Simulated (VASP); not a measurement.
# VCoC4N4 (P-43m) in VASP: notebook

Runs on VCoC4N4. Level: PBE. Tasks: single point, relaxation of cell and atoms.

Program: VASP 6.6.1. These are calculated values, not measurements. Logs are shortened: lines on timing, memory, paths and dates and some standing lists are left out, and cuts for length are marked.

### Step 1. The cell of the first run

The structure is cubic, space group P-43m (No. 215). Conventional cell: a = 5.561 Å, b = 5.561 Å, c = 5.561 Å, α = 90.00°, β = 90.00°, γ = 90.00°. Within 2.4 Å of V (site symmetry -43m) lie 4 N at 1.83 Å. Within 2.4 Å of Co (site symmetry -43m) lie 4 C at 1.78 Å. Within 1.6 Å of C (site symmetry 3m) lie 1 N at 1.21 Å. N (site symmetry 3m) has 1 C at 1.21 Å within 1.6 Å.

### Step 2. Single point, PBE

Input file INCAR:

```
SYSTEM = VCoC4N4
PREC     = Accurate       ! precision mode
ENCUT    = 520            ! plane-wave cutoff, eV
EDIFF    = 1E-6           ! SCF threshold, eV
ISMEAR   = 0              ! smearing method
SIGMA    = 0.02           ! smearing width, eV
LREAL    = .False.        ! projectors in reciprocal space
LASPH    = .True.         ! aspherical terms in the spheres
NELM     = 80             ! most SCF steps
ALGO     = Normal         ! electronic algorithm
ISIF     = 2              ! what is computed and relaxed
LWAVE    = .False.        ! write WAVECAR
LCHARG   = .True.         ! write CHGCAR
GGA      = PE             ! functional
LELF     = .True.         ! ELF
LVHAR    = .True.       
NBANDS   = 40             ! bands
```

Input file KPOINTS:

```
Automatic mesh
0
Gamma
  6 6 6
  0 0 0
```

Input file POSCAR:

```
VCoC4N4
1.0
    5.5609351719      0.0000000000      0.0000000000
    0.0000000000      5.5609351719      0.0000000000
    0.0000000000      0.0000000000      5.5609351719
V Co C N
1 1 4 4
Direct
    0.5000000000      0.5000000000      0.5000000000
    0.0000000000      0.0000000000      0.0000000000
    0.1844928803      0.1844928803      0.1844928803
    0.1844928803      0.8155071197      0.8155071197
    0.8155071197      0.1844928803      0.8155071197
    0.8155071197      0.8155071197      0.1844928803
    0.3098771395      0.3098771395      0.3098771395
    0.3098771395      0.6901228605      0.6901228605
    0.6901228605      0.3098771395      0.6901228605
    0.6901228605      0.6901228605      0.3098771395
```

Potentials or basis: VASP PAW PBE potentials, release 64 (V_sv, Co, C, N).

Run with:

```console
cat potpaw_PBE.64/V_sv/POTCAR potpaw_PBE.64/Co/POTCAR potpaw_PBE.64/C/POTCAR potpaw_PBE.64/N/POTCAR > POTCAR
mpirun -np 1 vasp_std > vasp.out
```

OUTCAR:

```text
SYSTEM = VCoC4N4
   PREC = Accurate
   ENCUT = 520
   EDIFF = 1E-6
   ISMEAR = 0
   LREAL = .False.
   LASPH = .True.
   NELM = 80
   ISIF = 2
   GGA = PE

 ion  position               nearest neighbor table
   1  0.500  0.500  0.500-   7 1.83   8 1.83   9 1.83  10 1.83
   2  0.000  0.000  0.000-   3 1.78   4 1.78   5 1.78   6 1.78
   3  0.184  0.184  0.184-   7 1.21   2 1.78
   4  0.184  0.816  0.816-   8 1.21   2 1.78
   5  0.816  0.184  0.816-   9 1.21   2 1.78
   6  0.816  0.816  0.184-  10 1.21   2 1.78
   7  0.310  0.310  0.310-   3 1.21   1 1.83
   8  0.310  0.690  0.690-   4 1.21   1 1.83
   9  0.690  0.310  0.690-   5 1.21   1 1.83
  10  0.690  0.690  0.310-   6 1.21   1 1.83

  LATTYP: Found a simple cubic cell.
 ALAT       =     5.5609351719

  Lattice vectors:

 A1 = (   5.5609351719,   0.0000000000,   0.0000000000)
 A2 = (   0.0000000000,   5.5609351719,   0.0000000000)
 A3 = (   0.0000000000,   0.0000000000,   5.5609351719)

Analysis of symmetry for initial positions (statically):
=====================================================================
 Subroutine PRICEL returns:
 Original cell was already a primitive cell.

 Routine SETGRP: Setting up the symmetry group for a
 simple cubic supercell.

 Subroutine GETGRP returns: Found 24 space group operations
 (whereof 24 operations were pure point group operations)
 out of a pool of 48 trial point group operations.

The static configuration has the point symmetry T_d .

Analysis of symmetry for dynamics (positions and initial velocities):
=====================================================================
 Subroutine PRICEL returns:
 Original cell was already a primitive cell.

 Routine SETGRP: Setting up the symmetry group for a
 simple cubic supercell.

 Subroutine GETGRP returns: Found 24 space group operations
 (whereof 24 operations were pure point group operations)
 out of a pool of 48 trial point group operations.

The dynamic configuration has the point symmetry T_d .

 Subroutine INISYM returns: Found 24 space group operations
 (whereof 24 operations are pure point group operations),
 and found     1 'primitive' translations

----------------------------------------------------------------------------------------

                                     Primitive cell

  volume of cell :     171.9664

  direct lattice vectors                    reciprocal lattice vectors
     5.560935172  0.000000000  0.000000000     0.179825869  0.000000000  0.000000000
     0.000000000  5.560935172  0.000000000     0.000000000  0.179825869  0.000000000
     0.000000000  0.000000000  5.560935172     0.000000000  0.000000000  0.179825869

  length of vectors
     5.560935172  5.560935172  5.560935172     0.179825869  0.179825869  0.179825869

  position of ions in fractional coordinates (direct lattice)
     0.500000000  0.500000000  0.500000000
     0.000000000  0.000000000  0.000000000
     0.184492880  0.184492880  0.184492880
     0.184492880  0.815507120  0.815507120
     0.815507120  0.184492880  0.815507120
     0.815507120  0.815507120  0.184492880
     0.309877140  0.309877140  0.309877140
     0.309877140  0.690122860  0.690122860
     0.690122860  0.309877140  0.690122860
     0.690122860  0.690122860  0.309877140

  ion indices of the primitive-cell ions
   primitive index   ion index
                 1           1
                 2           2
                 3           3
                 4           4
                 5           5
                 6           6
                 7           7
                 8           8
                 9           9
                10          10

----------------------------------------------------------------------------------------

 KPOINTS: Automatic mesh

Automatic generation of k-mesh.
 Grid dimensions read from file:
 generate k-points for:    6    6    6

 Generating k-lattice:

  Cartesian coordinates                     Fractional coordinates (reciprocal lattice)
     0.029970978  0.000000000  0.000000000     0.166666667  0.000000000  0.000000000
     0.000000000  0.029970978  0.000000000     0.000000000  0.166666667  0.000000000
     0.000000000  0.000000000  0.029970978     0.000000000  0.000000000  0.166666667

  Length of vectors
     0.029970978  0.029970978  0.029970978

  Shift w.r.t. Gamma in fractional coordinates (k-lattice)
     0.000000000  0.000000000  0.000000000

 Subroutine IBZKPT returns following result:
 ===========================================

 Found     20 irreducible k-points:

 Following reciprocal coordinates:
            Coordinates               Weight
  0.000000  0.000000  0.000000      1.000000
  0.166667  0.000000  0.000000      6.000000
  0.333333  0.000000  0.000000      6.000000
  0.500000  0.000000  0.000000      3.000000
  0.166667  0.166667  0.000000     12.000000
  0.333333  0.166667  0.000000     24.000000
[... 12 lines left out ...]
  0.500000  0.500000  0.333333      6.000000
  0.500000  0.500000  0.500000      1.000000
   k-points           NKPTS =     20   k-points in BZ     NKDIM =     20   number of bands    NBANDS=     40
   number of dos      NEDOS =    301   number of ions     NIONS =     10
   total plane-waves  NPLWV =  74088
   dimension x,y,z NGX =    42 NGY =   42 NGZ =   42
   dimension x,y,z NGXF=    84 NGYF=   84 NGZF=   84
   ions per type =               1   1   4   4
   NGX,Y,Z   is equivalent  to a cutoff of  12.56, 12.56, 12.56 a.u.
   NGXF,Y,Z  is equivalent  to a cutoff of  25.11, 25.11, 25.11 a.u.
 SYSTEM =  VCoC4N4
   PREC   = accura    normal or accurate (medium, high low for compatibility)
   ISTART =      0    job   : 0-new  1-cont  2-samecut
   ICHARG =      2    charge: 1-file 2-atom 10-const
   ISPIN  =      1    spin polarized calculation?
   LNONCOLLINEAR =      F non collinear calculations
   LSORBIT =      F    spin-orbit coupling
   LASPH  =      T    aspherical Exc in radial PAW
   ENCUT  =  520.0 eV  38.22 Ry    6.18 a.u.  10.34 10.34 10.34*2*pi/ulx,y,z
   NELM   =     80;   NELMIN=  2; NELMDL= -5     # of ELM steps
   EDIFF  = 0.1E-05   stopping-criterion for ELM
   LREAL  =      F    real-space projection
   EDIFFG = 0.1E-04   stopping-criterion for IOM
   NSW    =      0    number of steps for IOM
   IBRION =     -1    ionic relax: 0-MD 1-quasi-New 2-CG
   NFREE  =      0    steps in history (QN), initial steepest desc. (CG)
   ISIF   =      2    stress and relaxation
   ISYM   =      2    0-nonsym 1-usesym 2-fastsym
   POTIM  = 0.5000    time-step for ionic-motion
   TEBEG  =    0.0;   TEEND  =   0.0 temperature during run
   PSTRESS=    0.0 pullay stress
   NELECT =      58.0000    total number of electrons
   NUPDOWN=      -1.0000    fix difference up-down
   EMIN   =  10.00;   EMAX   =-10.00  energy-range for DOS
   EFERMI =   0.00;   METHOD = LEGACY
   ISMEAR =     0;   SIGMA  =   0.02  broadening in eV -4-tet -1-fermi 0-gaus
   EFERMI_NEDOS =   21; number of points for ismear=-14 and -15
   IALGO  =     38    algorithm
   IMIX   =      4    mixing-type and parameters
     AMIX     =   0.40;   BMIX     =  1.00
     AMIX_MAG =   1.60;   BMIX_MAG =  1.00
  volume/ion in A,a.u.               =      17.20       116.05
  Fermi-wavevector in a.u.,A,eV,Ry     =   1.139558  2.153452 17.668414  1.298592
  Thomas-Fermi vector in A             =   2.276261
   LORBIT       =      0    0 simple, 1 ext, 2 COOP (PROOUT), +10 PAW based schemes
   GGA     = PE    functional components
   LHFCALC =     F    Hartree Fock is set to
   AEXX    =    0.0000 exact exchange contribution
   IVDW    =     0    specifies the selected vdW correction
   LEPSILON=     F    determine dielectric tensor
   LRPA    =     F    only Hartree local field effects (RPA)
 non-spin polarized calculation
 Gauss-broadening in eV      SIGMA  =   0.02
  energy-cutoff  :      520.00
  volume of cell :      171.97
 maximum number of plane-waves:      4680
 NGX is ok and might be reduce to    42

 number of electron      57.9999991 magnetization

 Free energy of the ion-electron system (eV)
  ---------------------------------------------------
  ext. energy  EPLUGINS =         0.00000000
  ---------------------------------------------------
  free energy    TOTEN  =       -83.94549393 eV

  energy without entropy =      -83.94549393  energy(sigma->0) =      -83.94549393

 E-fermi :   0.2365     XC(G=0):  -7.9455

 val. band max:        0.0180474038   @ k =   0.3333   0.3333   0.0000
 cond. band min:       0.4318859097   @ k =   0.5000   0.0000   0.0000
 fundamental gap:      0.4138385059
 Fermi energy:         0.2365051828

 k-point     1 :       0.0000    0.0000    0.0000
  band No.  band energies     occupation
      1     -65.1138      2.00000
      2     -38.9877      2.00000
      3     -38.9877      2.00000
      4     -38.9877      2.00000
      5     -17.7181      2.00000
      6     -17.4990      2.00000
[... 32 lines left out ...]
     39       5.3001      0.00000
     40       5.3445      0.00000

 k-point     2 :       0.1667    0.0000    0.0000
  band No.  band energies     occupation
      1     -65.1138      2.00000
      2     -38.9877      2.00000
      3     -38.9877      2.00000
      4     -38.9877      2.00000
      5     -17.7057      2.00000
      6     -17.5116      2.00000
[... 32 lines left out ...]
     39       5.3259      0.00000
     40       5.3730      0.00000

 k-point     3 :       0.3333    0.0000    0.0000
  band No.  band energies     occupation
      1     -65.1138      2.00000
      2     -38.9878      2.00000
      3     -38.9877      2.00000
      4     -38.9877      2.00000
      5     -17.6738      2.00000
      6     -17.5438      2.00000
[... 32 lines left out ...]
     39       5.2647      0.00000
     40       5.4056      0.00000

 k-point     4 :       0.5000    0.0000    0.0000
  band No.  band energies     occupation
      1     -65.1138      2.00000
      2     -38.9878      2.00000
      3     -38.9877      2.00000
      4     -38.9877      2.00000
      5     -17.6492      2.00000
      6     -17.5686      2.00000
[... 32 lines left out ...]
     39       5.2155      0.00000
     40       5.4167      0.00000
[... 600 lines left out ...]
     39       5.3561      0.00000
     40       5.3855      0.00000

 k-point    19 :       0.5000    0.5000    0.3333
  band No.  band energies     occupation
      1     -65.1138      2.00000
      2     -38.9878      2.00000
      3     -38.9878      2.00000
      4     -38.9877      2.00000
      5     -17.6206      2.00000
      6     -17.5305      2.00000
[... 32 lines left out ...]
     39       5.3712      0.00000
     40       5.4072      0.00000

 k-point    20 :       0.5000    0.5000    0.5000
  band No.  band energies     occupation
      1     -65.1138      2.00000
      2     -38.9878      2.00000
      3     -38.9878      2.00000
      4     -38.9878      2.00000
      5     -17.6216      2.00000
      6     -17.5285      2.00000
[... 32 lines left out ...]
     39       5.3618      0.00000
     40       5.4398      0.00000

------------------------ aborting loop because EDIFF is reached ----------------------------------------

  FORCE on cell =-STRESS in cart. coord.  units (eV):
  Direction    XX          YY          ZZ          XY          YZ          ZX
  --------------------------------------------------------------------------------------
  -------------------------------------------------------------------------------------
  Total        0.3058497      0.3058497      0.3058497      0.0000000      0.0000000      0.0000000
  in kB        2.8495426      2.8495426      2.8495426      0.0000000      0.0000000      0.0000000
  external PRESSURE =       2.8495426 kB  Pullay stress =       0.0000000 kB

 VOLUME and BASIS-vectors are now :
 -----------------------------------------------------------------------------
  energy-cutoff  :      520.00
  volume of cell :      171.97
      direct lattice vectors                 reciprocal lattice vectors
     5.560935172  0.000000000  0.000000000     0.179825869  0.000000000  0.000000000
     0.000000000  5.560935172  0.000000000     0.000000000  0.179825869  0.000000000
     0.000000000  0.000000000  5.560935172     0.000000000  0.000000000  0.179825869

 POSITION                                       TOTAL-FORCE (eV/Angst)
 -----------------------------------------------------------------------------------
      2.78047      2.78047      2.78047        -0.000000     -0.000000      0.000000
      0.00000      0.00000      0.00000        -0.000000     -0.000000      0.000000
      1.02595      1.02595      1.02595        -0.112000     -0.112000     -0.112000
      1.02595      4.53498      4.53498        -0.112000      0.112000      0.112000
      4.53498      1.02595      4.53498         0.112000     -0.112000      0.112000
      4.53498      4.53498      1.02595         0.112000      0.112000     -0.112000
      1.72321      1.72321      1.72321         0.088479      0.088479      0.088479
      1.72321      3.83773      3.83773         0.088479     -0.088479     -0.088479
      3.83773      1.72321      3.83773        -0.088479      0.088479     -0.088479
      3.83773      3.83773      1.72321        -0.088479     -0.088479      0.088479
 -----------------------------------------------------------------------------------
    total drift:                               -0.000000     -0.000000     -0.000000

  FREE ENERGIE OF THE ION-ELECTRON SYSTEM (eV)
  ---------------------------------------------------
  free  energy   TOTEN  =       -83.9454939306 eV

  energy  without entropy=      -83.9454939306  energy(sigma->0) =      -83.94549393
```

Wall time 96 s (1 thread of Intel Xeon 6975P-C (Granite Rapids), shared host); peak memory 0.33 GiB.

What came out:

```
Free energy            : -83.9455 eV
Pressure               : 0.3 GPa
Largest force          : 0.194 eV/Å
Band gap on the k mesh : 0.41 eV (least direct gap 0.45 eV)
```

Forces on the atoms (eV/Å):
```
V    0.000  0.000  0.000
Co   0.000  0.000  0.000
C   -0.112 -0.112 -0.112
C   -0.112  0.112  0.112
C    0.112 -0.112  0.112
C    0.112  0.112 -0.112
N    0.088  0.088  0.088
N    0.088 -0.088 -0.088
N   -0.088  0.088 -0.088
N   -0.088 -0.088  0.088
```

### Step 3. Relaxation of cell and atoms, PBE

Input file INCAR:

```
  PREC = Accurate
  ENCUT = 600
  EDIFF = 1E-6
  ISMEAR = 0
  SIGMA = 0.02
  LREAL = F
  LASPH = T
  NELM = 100
  ALGO = Normal
  ISIF = 3
  LWAVE = F
  LCHARG = F
  GGA = PE
  IBRION = 2
  NSW = 100
  EDIFFG = -0.01
```

Input file KPOINTS:

```
Automatic mesh
0
Gamma
  6 6 6
```

POSCAR is that of step 2.

Potentials or basis: VASP PAW PBE potentials, release 64 (V_sv, Co, C, N).

Run with:

```console
cat potpaw_PBE.64/V_sv/POTCAR potpaw_PBE.64/Co/POTCAR potpaw_PBE.64/C/POTCAR potpaw_PBE.64/N/POTCAR > POTCAR
mpirun -np 1 vasp_std > vasp.out
```

Run time: 6.3 min. Hardware: 1 thread of Intel Xeon 6975P-C (Granite Rapids), shared host; peak memory 0.43 GiB.

It converged, with:

```
Free energy               : -83.9571 eV
Energy gained by relaxing : 0.1 meV/atom
Ionic steps               : 5
Pressure after relaxing   : 0.0 GPa
Band gap on the k mesh    : 0.42 eV (least direct gap 0.46 eV)
```

Forces in eV/Å, atoms in the order of the input:
```
V    0.000  0.000  0.000
Co   0.000  0.000  0.000
C   -0.001 -0.001 -0.001
C   -0.001  0.001  0.001
C    0.001 -0.001  0.001
C    0.001  0.001 -0.001
N   -0.002 -0.002 -0.002
N   -0.002  0.002  0.002
N    0.002 -0.002  0.002
N    0.002  0.002 -0.002
```

The path:
```tsv
step	energy change (eV)	largest force (eV/Å)	pressure (GPa)	volume (Å³)
1	0.0000	0.1834	0.21	171.97
2	0.0353	1.1844	-1.68	172.52
3	-0.0006	0.0208	0.00	172.03
4	-0.0006	0.0184	-0.03	172.03
5	-0.0007	0.0030	0.02	171.97
```

Final structure:
```cif
data_structure
_symmetry_space_group_name_H-M 'P 1'
_symmetry_Int_Tables_number 1
_cell_length_a 5.5609
_cell_length_b 5.5609
_cell_length_c 5.5609
_cell_angle_alpha 90.000
_cell_angle_beta 90.000
_cell_angle_gamma 90.000
_cell_volume 171.97
loop_
_atom_site_label
_atom_site_type_symbol
_atom_site_fract_x
_atom_site_fract_y
_atom_site_fract_z
_atom_site_occupancy
V1 V 0.50000 0.50000 0.50000 1
Co1 Co 0.00000 0.00000 0.00000 1
C1 C 0.18431 0.18431 0.18431 1
C2 C 0.18431 0.81569 0.81569 1
C3 C 0.81569 0.18431 0.81569 1
C4 C 0.81569 0.81569 0.18431 1
N1 N 0.30989 0.30989 0.30989 1
N2 N 0.30989 0.69011 0.69011 1
N3 N 0.69011 0.30989 0.69011 1
N4 N 0.69011 0.69011 0.30989 1
```

Levels at points of the mesh, in eV from the valence-band top:
```csv
k point,band 25,band 26,band 27,band 28,band 29,band 30,band 31,band 32,band 33,band 34
"(0.00, 0.00, 0.00)",-1.79,-1.79,-0.28,-0.28,-0.28,0.70,0.70,1.68,1.68,1.68
"(0.50, 0.00, 0.00)",-1.53,-1.15,-0.87,-0.16,-0.16,0.42,1.26,1.84,2.00,2.00
"(0.50, 0.50, 0.00)",-1.49,-1.14,-0.74,-0.02,-0.02,0.44,1.22,1.78,1.97,1.97
"(0.50, 0.50, 0.50)",-1.79,-1.79,-0.04,-0.04,-0.04,0.83,0.83,1.74,1.74,1.74
```

A k mesh can miss the band edges. Spin polarisation is off, so any magnetic state and its effect on volume and gap are missing.
